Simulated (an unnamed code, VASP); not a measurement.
Two plane-wave programs on TiAl

File INCAR:

```
SYSTEM = TiAl
ALGO = Normal
EDIFF = 1E-6
ENCUT = 520
GGA = PE
ISIF = 2
ISMEAR = 0
LASPH = .TRUE.
LCHARG = .FALSE.
LREAL = .FALSE.
LWAVE = .FALSE.
NBANDS = 14
NELM = 100
PREC = Accurate
SIGMA = 0.1
```

KPOINTS

```
k-points
0
G
  6 6 4
  0 0 0
```

Contents of POSCAR:

```
TiAl
1.0
    2.7764333400      0.0000000000      0.0000000000
    0.0000000000      2.8621045700      0.0000000000
    0.0000000000      0.0000000000      4.0417781200
Ti Al
1 1
Direct
    0.5000000000      0.5000000000      0.6008257400
    0.0000000000      0.0000000000      0.8991742600
```

Input for the unnamed code:

```yaml
crystal:
  lattice:
    - [2.77643334, 0.0, 0.0]
    - [0.0, 2.86210457, 0.0]
    - [0.0, 0.0, 4.04177812]
  atoms:
    - { symbol: Ti, position: [0.5, 0.5, 0.60082574] }
    - { symbol: Al, position: [0.0, 0.0, 0.89917426] }
basis:
  ecutwfc: 420
kpoints:
  mp_grid: { grid: [6, 6, 4] }
hamiltonian:
  xc: pbe
scf:
  occupations: { method: gaussian, width: 0.1 }
  lower_state_search: "off"
output:
  forces: true
  stress: true
  eigenvalues: true
```

Alike in both runs: task single point; functional PBE; k mesh 6 × 6 × 4; occupations gaussian, width 0.1 eV; no spin polarisation.

```csv
,VASP,unnamed code
version,VASP 6.6.1,unnamed code
potentials or method,"VASP PAW PBE potentials, release 64 (Ti_sv, Al)","scalar-relativistic, plane waves, PAW"
plane-wave cutoff (eV),520,420
valence electrons in the cell,15,15
```

```tsv
	VASP	unnamed code	unnamed code less VASP
gap on the k mesh at the Fermi level (eV)	none	none	-
rms of the force components (eV/Å)	3.566	3.570	+0.0034
```

Atom by atom the forces differ by 0.003 eV/Å (rms over components). A gap of «none» marks a metal or a gap that the smearing closes.

The k mesh is coarse, so the values compare programs but aren't converged.

Cost of the runs:

- unnamed code: 1.4 s of wall time on 1 thread of an Intel Xeon Platinum 8488C (Sapphire Rapids), started by `dft run input.yaml --threads 1 --pin off --max-ram 2560MiB --backend cpu --events-out ev --progress --plain --runs-dir out`.

Each run was timed once on a shared host, so it is rough. A time includes anything else that the run computed. The unnamed code was a development build. These times show the scale of the cost.
